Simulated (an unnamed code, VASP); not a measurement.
# ZrTeAs: VASP beside the unnamed code

The input POSCAR:

```
ZrTeAs
1.0
    0.0000000000      3.9708970000      0.0000000000
    3.9708970000      0.0000000000      0.0000000000
    1.9854480000      1.9854480000     -8.2623350000
As Te Zr
2 2 2
Direct
    0.5000000000      0.0000000000      0.0000000000
    0.0000000000      0.5000000000      0.0000000000
    0.3122000000      0.3122000000      0.3756000000
    0.6878000000      0.6878000000      0.6244000000
    0.1199000000      0.1199000000      0.7602000000
    0.8801000000      0.8801000000      0.2398000000
```

File INCAR.step1:

```
SYSTEM = ZrTeAs
PREC = Accurate ; ENCUT = 520
ISMEAR = -1 ; SIGMA = 0.052
LREAL = .FALSE. ; LASPH = .TRUE.
NELM = 60 ; NBANDS = 32
GGA = PE ; ALGO = Normal
EDIFF = 1E-4 ; LWAVE = .TRUE.
LCHARG = .FALSE.
```

The input INCAR.step2:

```
SYSTEM = ZrTeAs
PREC = Accurate ; ENCUT = 520
EDIFF = 1E-7 ; ISMEAR = -1
SIGMA = 0.052 ; LREAL = .FALSE.
LASPH = .TRUE. ; NELM = 60
ALGO = Normal ; ISIF = 2
LWAVE = .FALSE. ; LCHARG = .FALSE.
METAGGA = R2SCAN ; LMIXTAU = .TRUE.
NBANDS = 32 ; ISTART = 1
```

KPOINTS

```
Automatic mesh
0
G
  9 9 9
  0 0 0
```

Input for the unnamed code:

```yaml
crystal:
  lattice:
    - [0.0, 3.970897, 0.0]
    - [3.970897, 0.0, 0.0]
    - [1.985448, 1.985448, -8.262335]
  atoms:
    - { symbol: As, position: [0.5, 0.0, 0.0] }
    - { symbol: As, position: [0.0, 0.5, 0.0] }
    - { symbol: Te, position: [0.3122, 0.3122, 0.3756] }
    - { symbol: Te, position: [0.6878, 0.6878, 0.6244] }
    - { symbol: Zr, position: [0.1199, 0.1199, 0.7602] }
    - { symbol: Zr, position: [0.8801, 0.8801, 0.2398] }
  symmetry: { tolerance: 0.0003 }
kpoints:
  mp_grid: { grid: [9, 9, 9], shift: [0, 0, 0] }
  band_path:
    path:
      - [0.0, 0.0, 0.0]
      - [0.5, 0.5, 0.5]
      - [0.5, 0.5, 0.25]
      - [0.0, 0.5, 0.0]
      - [0.0, 0.0, 0.0]
      - [0.0, 0.0, -0.5]
      - [0.0, 0.47112768, -0.26443616]
      - [0.0, 0.52887232, 0.26443616]
      - [0.0, 0.0, 0.0]
      - [0.5, 0.5, 0.5]
      - [0.47112768, 0.52887232, 0.5]
    npoints: 6
magnetization:
  spin_polarized: false
scf:
  occupations: { method: fermi_dirac, width: 0.052 }
  lower_state_search: "off"
  max_iter: 200
hamiltonian:
  pseudopotentials: { kind: paw }
  xc: r2scan
basis:
  ecutwfc: 500
  fft_grid_basis: typed
output:
  forces: true
  stress: true
  eigenvalues: true
  bader: true
  populations: true
  elf: true
  write_potential: true
  volumetric_format: npy
  dos:
    e_range: [-12, 8]
    de: 0.05
    projected: { site_lists: { As: [As], Te: [Te], Zr: [Zr] } }
checkpoint:
  read: saved_state
```

Alike in both runs: task single point; functional r2SCAN; k mesh 9 × 9 × 9; occupations fermi-dirac, width 0.052 eV; no spin polarisation.

|  | VASP | unnamed code |
| --- | --- | --- |
| version | VASP 6.6.1 | unnamed code |
| potentials or method | VASP PAW PBE potentials, release 64 (As, Te, Zr_sv) | PAW plane waves |
| plane-wave cutoff (eV) | 520 | 500 |
| valence electrons in the cell | 46 | 86 |

The unnamed code gave:

```
pressure (GPa)                     : 3.6
rms of the force components (eV/Å) : 0.128
```

Problem. What did VASP give for the same quantities?

Solution. Pressure (GPa): 3.6; rms of the force components (eV/Å): 0.130.

VASP's potentials were made for PBE, not for r2SCAN. Atom by atom the forces differ by 0.003 eV/Å (rms over components). VASP's potentials hold 46 valence electrons a cell and the unnamed code's 86, so a difference there can come from the potentials and not from the codes.

Neither program's run includes spin-orbit coupling.
